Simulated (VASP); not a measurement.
# GaSb (F-43m) in VASP: notebook, part 2 of 2

VASP 6.6.1.

## Step 3: Single point, PBE

This run uses another cell than the first one, of 29.77 Å³/atom.

INCAR reads:

```
ALGO     = Normal         # electronic algorithm
EDIFF    = 1E-6           # SCF threshold, eV
ENCUT    = 500            # plane-wave cutoff, eV
GGA      = PE             # functional
GGA_COMPAT= F            
ISIF     = 2              # what is computed and relaxed
ISMEAR   = -1             # smearing method
LASPH    = T              # aspherical terms in the spheres
LCHARG   = F              # write CHGCAR
LREAL    = F              # projectors in reciprocal space
LWAVE    = F              # write WAVECAR
NBANDS   = 16             # bands
NELM     = 120            # most SCF steps
PREC     = Accurate       # precision mode
SIGMA    = 0.02           # smearing width, eV
```

KPOINTS reads:

```
k-points
0
Gamma
  6 6 6
```

POSCAR reads:

```
GaSb
1.0
    0.0000000000      3.0992641061      3.0992641061
    3.0992641061      0.0000000000      3.0992641061
    3.0992641061      3.0992641061      0.0000000000
Ga Sb
1 1
Direct
    0.0000000000      0.0000000000      0.0000000000
    0.2500000000      0.2500000000      0.2500000000
```

Potentials or basis: VASP PAW PBE potentials, release 64 (Ga_d, Sb).

The run is started by

```bash
> cat potpaw_PBE.64/Ga_d/POTCAR potpaw_PBE.64/Sb/POTCAR > POTCAR
> mpirun -np 1 vasp_std > vasp.out
```

OUTCAR:

```text
EDIFF = 1E-6
   ENCUT = 500
   GGA = PE
   ISIF = 2
   ISMEAR = -1
   LASPH = T
   LREAL = F
   NELM = 120
   PREC = Accurate

 ion  position               nearest neighbor table
   1  0.000  0.000  0.000-   2 2.68   2 2.68   2 2.68   2 2.68
   2  0.250  0.250  0.250-   1 2.68   1 2.68   1 2.68   1 2.68

  LATTYP: Found a face centered cubic cell.
 ALAT       =     6.1985282122

  Lattice vectors:

 A1 = (   0.0000000000,   3.0992641061,   3.0992641061)
 A2 = (   3.0992641061,   0.0000000000,   3.0992641061)
 A3 = (   3.0992641061,   3.0992641061,   0.0000000000)

Analysis of symmetry for initial positions (statically):
=====================================================================
 Subroutine PRICEL returns:
 Original cell was already a primitive cell.

 Routine SETGRP: Setting up the symmetry group for a
 face centered cubic supercell.

 Subroutine GETGRP returns: Found 24 space group operations
 (whereof 24 operations were pure point group operations)
 out of a pool of 48 trial point group operations.

The static configuration has the point symmetry T_d .

Analysis of symmetry for dynamics (positions and initial velocities):
=====================================================================
 Subroutine PRICEL returns:
 Original cell was already a primitive cell.

 Routine SETGRP: Setting up the symmetry group for a
 face centered cubic supercell.

 Subroutine GETGRP returns: Found 24 space group operations
 (whereof 24 operations were pure point group operations)
 out of a pool of 48 trial point group operations.

The dynamic configuration has the point symmetry T_d .

 Subroutine INISYM returns: Found 24 space group operations
 (whereof 24 operations are pure point group operations),
 and found     1 'primitive' translations

----------------------------------------------------------------------------------------

                                     Primitive cell

  volume of cell :      59.5396

  direct lattice vectors                    reciprocal lattice vectors
     0.000000000  3.099264106  3.099264106    -0.161328620  0.161328620  0.161328620
     3.099264106  0.000000000  3.099264106     0.161328620 -0.161328620  0.161328620
     3.099264106  3.099264106  0.000000000     0.161328620  0.161328620 -0.161328620

  length of vectors
     4.383021332  4.383021332  4.383021332     0.279429366  0.279429366  0.279429366

  position of ions in fractional coordinates (direct lattice)
     0.000000000  0.000000000  0.000000000
     0.250000000  0.250000000  0.250000000

  ion indices of the primitive-cell ions
   primitive index   ion index
                 1           1
                 2           2

----------------------------------------------------------------------------------------

 KPOINTS: k-points

Automatic generation of k-mesh.
 Grid dimensions read from file:
 generate k-points for:    6    6    6

 Generating k-lattice:

  Cartesian coordinates                     Fractional coordinates (reciprocal lattice)
    -0.026888103  0.026888103  0.026888103     0.166666667  0.000000000  0.000000000
     0.026888103 -0.026888103  0.026888103     0.000000000  0.166666667  0.000000000
     0.026888103  0.026888103 -0.026888103     0.000000000  0.000000000  0.166666667

  Length of vectors
     0.046571561  0.046571561  0.046571561

  Shift w.r.t. Gamma in fractional coordinates (k-lattice)
     0.000000000  0.000000000  0.000000000

 Subroutine IBZKPT returns following result:
 ===========================================

 Found     16 irreducible k-points:

 Following reciprocal coordinates:
            Coordinates               Weight
  0.000000  0.000000  0.000000      1.000000
  0.166667  0.000000  0.000000      8.000000
  0.333333  0.000000  0.000000      8.000000
  0.500000  0.000000  0.000000      4.000000
  0.166667  0.166667  0.000000      6.000000
  0.333333  0.166667  0.000000     24.000000
[... 8 lines left out ...]
 -0.333333  0.333333  0.166667     24.000000
 -0.333333  0.500000  0.166667     12.000000
   k-points           NKPTS =     16   k-points in BZ     NKDIM =     16   number of bands    NBANDS=     16
   number of dos      NEDOS =    301   number of ions     NIONS =      2
   total plane-waves  NPLWV =  32768
   dimension x,y,z NGX =    32 NGY =   32 NGZ =   32
   dimension x,y,z NGXF=    64 NGYF=   64 NGZF=   64
   ions per type =               1   1
   NGX,Y,Z   is equivalent  to a cutoff of  12.14, 12.14, 12.14 a.u.
   NGXF,Y,Z  is equivalent  to a cutoff of  24.27, 24.27, 24.27 a.u.
 SYSTEM =  unknown system
   PREC   = accura    normal or accurate (medium, high low for compatibility)
   ISTART =      0    job   : 0-new  1-cont  2-samecut
   ICHARG =      2    charge: 1-file 2-atom 10-const
   ISPIN  =      1    spin polarized calculation?
   LNONCOLLINEAR =      F non collinear calculations
   LSORBIT =      F    spin-orbit coupling
   LASPH  =      T    aspherical Exc in radial PAW
   ENCUT  =  500.0 eV  36.75 Ry    6.06 a.u.   7.99  7.99  7.99*2*pi/ulx,y,z
   NELM   =    120;   NELMIN=  2; NELMDL= -5     # of ELM steps
   EDIFF  = 0.1E-05   stopping-criterion for ELM
   LREAL  =      F    real-space projection
   EDIFFG = 0.1E-04   stopping-criterion for IOM
   NSW    =      0    number of steps for IOM
   IBRION =     -1    ionic relax: 0-MD 1-quasi-New 2-CG
   NFREE  =      0    steps in history (QN), initial steepest desc. (CG)
   ISIF   =      2    stress and relaxation
   ISYM   =      2    0-nonsym 1-usesym 2-fastsym
   POTIM  = 0.5000    time-step for ionic-motion
   TEBEG  =    0.0;   TEEND  =   0.0 temperature during run
   PSTRESS=    0.0 pullay stress
   NELECT =      18.0000    total number of electrons
   NUPDOWN=      -1.0000    fix difference up-down
   EMIN   =  10.00;   EMAX   =-10.00  energy-range for DOS
   EFERMI =   0.00;   METHOD = LEGACY
   ISMEAR =    -1;   SIGMA  =   0.02  broadening in eV -4-tet -1-fermi 0-gaus
   EFERMI_NEDOS =   21; number of points for ismear=-14 and -15
   IALGO  =     38    algorithm
   IMIX   =      4    mixing-type and parameters
     AMIX     =   0.40;   BMIX     =  1.00
     AMIX_MAG =   1.60;   BMIX_MAG =  1.00
  volume/ion in A,a.u.               =      29.77       200.90
  Fermi-wavevector in a.u.,A,eV,Ry     =   1.098745  2.076328 16.425518  1.207242
  Thomas-Fermi vector in A             =   2.235128
   LORBIT       =      0    0 simple, 1 ext, 2 COOP (PROOUT), +10 PAW based schemes
   GGA     = PE    functional components
   LHFCALC =     F    Hartree Fock is set to
   AEXX    =    0.0000 exact exchange contribution
   IVDW    =     0    specifies the selected vdW correction
   LEPSILON=     F    determine dielectric tensor
   LRPA    =     F    only Hartree local field effects (RPA)
 non-spin polarized calculation
  energy-cutoff  :      500.00
  volume of cell :       59.54
 maximum number of plane-waves:      1527
   NGX = 15   NGY = 15   NGZ = 15

 number of electron      18.0000011 magnetization

 Free energy of the ion-electron system (eV)
  ---------------------------------------------------
  ext. energy  EPLUGINS =         0.00000000
  ---------------------------------------------------
  free energy    TOTEN  =        -7.34223811 eV

  energy without entropy =       -7.34188448  energy(sigma->0) =       -7.34206130

 E-fermi :   4.4992     XC(G=0):  -8.9131

 val. band max:        4.4853020269   @ k =   0.0000   0.0000   0.0000
 cond. band min:       4.8079544120   @ k =   0.5000   0.0000   0.0000
 fundamental gap:      0.3226523851
 Fermi energy:         4.4991648725

 k-point     1 :       0.0000    0.0000    0.0000
  band No.  band energies     occupation
      1     -10.4818      2.00000
      2     -10.4818      2.00000
      3     -10.4818      2.00000
      4     -10.4380      2.00000
      5     -10.4380      2.00000
      6      -6.7252      2.00000
[... 8 lines left out ...]
     15      12.9989      0.00000
     16      12.9989      0.00000
[... 267 lines left out ...]
 k-point    16 :      -0.3333    0.5000    0.1667
  band No.  band energies     occupation
      1     -10.5162      2.00000
      2     -10.4656      2.00000
      3     -10.4616      2.00000
      4     -10.4446      2.00000
      5     -10.4364      2.00000
      6      -4.3963      2.00000
[... 8 lines left out ...]
     15      14.3024      0.00000
     16      15.6477      0.00000

------------------------ aborting loop because EDIFF is reached ----------------------------------------

  FORCE on cell =-STRESS in cart. coord.  units (eV):
  Direction    XX          YY          ZZ          XY          YZ          ZX
  --------------------------------------------------------------------------------------
  -------------------------------------------------------------------------------------
  Total        0.1881609      0.1881609      0.1881609      0.0000000      0.0000000      0.0000000
  in kB        5.0633055      5.0633055      5.0633055      0.0000000      0.0000000      0.0000000
  external PRESSURE =       5.0633055 kB  Pullay stress =       0.0000000 kB

 VOLUME and BASIS-vectors are now :
 -----------------------------------------------------------------------------
  energy-cutoff  :      500.00
  volume of cell :       59.54
      direct lattice vectors                 reciprocal lattice vectors
     0.000000000  3.099264106  3.099264106    -0.161328620  0.161328620  0.161328620
     3.099264106  0.000000000  3.099264106     0.161328620 -0.161328620  0.161328620
     3.099264106  3.099264106  0.000000000     0.161328620  0.161328620 -0.161328620

 POSITION                                       TOTAL-FORCE (eV/Angst)
 -----------------------------------------------------------------------------------
      0.00000      0.00000      0.00000        -0.000000     -0.000000     -0.000000
      1.54963      1.54963      1.54963         0.000000      0.000000      0.000000
 -----------------------------------------------------------------------------------
    total drift:                                0.000001      0.000001      0.000001

  FREE ENERGIE OF THE ION-ELECTRON SYSTEM (eV)
  ---------------------------------------------------
  free  energy   TOTEN  =        -7.3422381108 eV

  energy  without entropy=       -7.3418844816  energy(sigma->0) =       -7.34206130
```

It took 16 s on 1 thread of Intel Xeon 8481C, shared host; peak memory 0.18 GiB.

Results:

```
Free energy            : -7.3422 eV
Pressure               : 0.5 GPa
Band gap on the k mesh : zero (filled and empty bands touch)
```

Levels at points of the mesh, in eV from the Fermi level:
```
           k point  band 6  band 7  band 8  band 9  band 10  band 11  band 12  band 13
(0.00, 0.00, 0.00)  -11.22   -0.25   -0.01   -0.01    -0.01     2.77     2.77     2.77
(0.50, 0.00, 0.00)   -9.70   -6.19   -1.11   -1.11     0.31     3.73     3.73     6.47
(0.50, 0.50, 0.00)   -8.92   -6.65   -2.46   -2.46     0.93     1.31     8.41     8.41
```

Caveat: semilocal functionals underestimate gaps, and a narrow one can read as zero; spin-orbit coupling is left out, which moves the levels of the heavy elements.

## Step 4: Single point, PBE

This run uses another cell than the first one, of 30.07 Å³/atom.

INCAR reads:

```
PREC = Accurate
ENCUT = 500
EDIFF = 1E-6
ISMEAR = -1
SIGMA = 0.02
LREAL = False
LASPH = True
NELM = 120
ALGO = Normal
ISIF = 2
LWAVE = False
LCHARG = False
GGA = PE
NBANDS = 16
GGA_COMPAT = False
```

KPOINTS reads:

```
regular mesh
0
Gamma
  6 6 6
```

POSCAR reads:

```
GaSb
1.0
    0.0000000000      3.1096643992      3.1096643992
    3.1096643992      0.0000000000      3.1096643992
    3.1096643992      3.1096643992      0.0000000000
Ga Sb
1 1
Direct
    0.0000000000      0.0000000000      0.0000000000
    0.2500000000      0.2500000000      0.2500000000
```

Potentials or basis: VASP PAW PBE potentials, release 64 (Ga_d, Sb).

The run is started by

```bash
> cat potpaw_PBE.64/Ga_d/POTCAR potpaw_PBE.64/Sb/POTCAR > POTCAR
> mpirun -np 1 vasp_std > vasp.out
```

OUTCAR:

```text
PREC = Accurate
   ENCUT = 500
   EDIFF = 1E-6
   ISMEAR = -1
   LREAL = False
   LASPH = True
   NELM = 120
   ISIF = 2
   GGA = PE

 ion  position               nearest neighbor table
   1  0.000  0.000  0.000-   2 2.69   2 2.69   2 2.69   2 2.69
   2  0.250  0.250  0.250-   1 2.69   1 2.69   1 2.69   1 2.69

  LATTYP: Found a face centered cubic cell.
 ALAT       =     6.2193287984

  Lattice vectors:

 A1 = (   0.0000000000,   3.1096643992,   3.1096643992)
 A2 = (   3.1096643992,   0.0000000000,   3.1096643992)
 A3 = (   3.1096643992,   3.1096643992,   0.0000000000)

Analysis of symmetry for initial positions (statically):
=====================================================================
 Subroutine PRICEL returns:
 Original cell was already a primitive cell.

 Routine SETGRP: Setting up the symmetry group for a
 face centered cubic supercell.

 Subroutine GETGRP returns: Found 24 space group operations
 (whereof 24 operations were pure point group operations)
 out of a pool of 48 trial point group operations.

The static configuration has the point symmetry T_d .

Analysis of symmetry for dynamics (positions and initial velocities):
=====================================================================
 Subroutine PRICEL returns:
 Original cell was already a primitive cell.

 Routine SETGRP: Setting up the symmetry group for a
 face centered cubic supercell.

 Subroutine GETGRP returns: Found 24 space group operations
 (whereof 24 operations were pure point group operations)
 out of a pool of 48 trial point group operations.

The dynamic configuration has the point symmetry T_d .

 Subroutine INISYM returns: Found 24 space group operations
 (whereof 24 operations are pure point group operations),
 and found     1 'primitive' translations

[... 101 lines left out ...]
   EFERMI_NEDOS =   21; number of points for ismear=-14 and -15
   IALGO  =     38    algorithm
   IMIX   =      4    mixing-type and parameters
     AMIX     =   0.40;   BMIX     =  1.00
     AMIX_MAG =   1.60;   BMIX_MAG =  1.00
  volume/ion in A,a.u.               =      30.07       202.93
  Fermi-wavevector in a.u.,A,eV,Ry     =   1.095071  2.069383 16.315831  1.199180
  Thomas-Fermi vector in A             =   2.231387
   LORBIT       =      0    0 simple, 1 ext, 2 COOP (PROOUT), +10 PAW based schemes
   GGA     = PE    functional components
   LHFCALC =     F    Hartree Fock is set to
   AEXX    =    0.0000 exact exchange contribution
   IVDW    =     0    specifies the selected vdW correction
   LEPSILON=     F    determine dielectric tensor
   LRPA    =     F    only Hartree local field effects (RPA)
 non-spin polarized calculation
  energy-cutoff  :      500.00
  volume of cell :       60.14
 maximum number of plane-waves:      1544
   NGX = 17   NGY = 17   NGZ = 17

 number of electron      18.0000015 magnetization

 Free energy of the ion-electron system (eV)
  ---------------------------------------------------
  ext. energy  EPLUGINS =         0.00000000
  ---------------------------------------------------
  free energy    TOTEN  =        -7.34326585 eV

  energy without entropy =       -7.34291222  energy(sigma->0) =       -7.34308903

 E-fermi :   4.4014     XC(G=0):  -8.8697

 val. band max:        4.3875688239   @ k =   0.0000   0.0000   0.0000
 cond. band min:       4.6906911949   @ k =   0.5000   0.0000   0.0000
 fundamental gap:      0.3031223710
 Fermi energy:         4.4014315381

 k-point     1 :       0.0000    0.0000    0.0000
  band No.  band energies     occupation
      1     -10.5629      2.00000
      2     -10.5629      2.00000
      3     -10.5629      2.00000
      4     -10.5205      2.00000
      5     -10.5205      2.00000
      6      -6.7571      2.00000
[... 281 lines left out ...]
      3     -10.5434      2.00000
      4     -10.5268      2.00000
      5     -10.5188      2.00000
      6      -4.4682      2.00000
[... 8 lines left out ...]
     15      14.1506      0.00000
     16      15.4988      0.00000

------------------------ aborting loop because EDIFF is reached ----------------------------------------

  FORCE on cell =-STRESS in cart. coord.  units (eV):
  Direction    XX          YY          ZZ          XY          YZ          ZX
  --------------------------------------------------------------------------------------
  -------------------------------------------------------------------------------------
  Total        0.0151434      0.0151434      0.0151434     -0.0000000      0.0000000      0.0000000
  in kB        0.4034269      0.4034269      0.4034269     -0.0000000      0.0000000      0.0000000
  external PRESSURE =       0.4034269 kB  Pullay stress =       0.0000000 kB

 VOLUME and BASIS-vectors are now :
 -----------------------------------------------------------------------------
  energy-cutoff  :      500.00
  volume of cell :       60.14
      direct lattice vectors                 reciprocal lattice vectors
     0.000000000  3.109664399  3.109664399    -0.160789055  0.160789055  0.160789055
     3.109664399  0.000000000  3.109664399     0.160789055 -0.160789055  0.160789055
     3.109664399  3.109664399  0.000000000     0.160789055  0.160789055 -0.160789055

 POSITION                                       TOTAL-FORCE (eV/Angst)
 -----------------------------------------------------------------------------------
      0.00000      0.00000      0.00000         0.000000      0.000000      0.000000
      1.55483      1.55483      1.55483        -0.000000     -0.000000     -0.000000
 -----------------------------------------------------------------------------------
    total drift:                                0.000001      0.000001      0.000001

  FREE ENERGIE OF THE ION-ELECTRON SYSTEM (eV)
  ---------------------------------------------------
  free  energy   TOTEN  =        -7.3432658453 eV

  energy  without entropy=       -7.3429122195  energy(sigma->0) =       -7.34308903
```

stdout:

```text
POSCAR found type information on POSCAR GaSb
 POSCAR found :  2 types and       2 ions
 scaLAPACK will be used
 LDA part: xc-table for (Slater+PW92), standard interpolation
 POSCAR, INCAR and KPOINTS ok, starting setup
 FFT: planning ... GRIDC
 FFT: planning ... GRID_SOFT
 FFT: planning ... GRID
 WAVECAR not read
 entering main loop
```

Wall time 12 s (1 thread of Intel Xeon 8481C, shared host); peak memory 0.18 GiB.

Results:

* Free energy: -7.3433 eV
* Pressure: 0.0 GPa
* Band gap on the k mesh: zero (filled and empty bands touch)

Caveat: semilocal functionals underestimate gaps, and a narrow one can read as zero; spin-orbit coupling is left out, which moves the levels of the heavy elements.

## Step 5: Overview

```csv
cell,gap on the mesh (eV),pressure (GPa)
"a = 4.412 Å, angles 60.0°, 2 atoms",none,-0.4
"a = 4.383 Å, angles 60.0°, 2 atoms",none,0.5
"a = 4.398 Å, angles 60.0°, 2 atoms",none,0.0
```

Alike in all rows: task single point; level PBE; potentials or basis VASP PAW PBE potentials, release 64 (Ga_d, Sb); no spin polarisation; k mesh 6 × 6 × 6; cutoff (eV) 500; smearing fermi-dirac 0.02 eV.

Caveats: semilocal functionals underestimate gaps, and a narrow one can read as zero; spin-orbit coupling is left out, which moves the levels of the heavy elements.

Total energies depend on the potentials used, so only differences within one code and one set of settings carry meaning.

The gap in the log of VASP goes by the Fermi energy; the results here count the filled bands.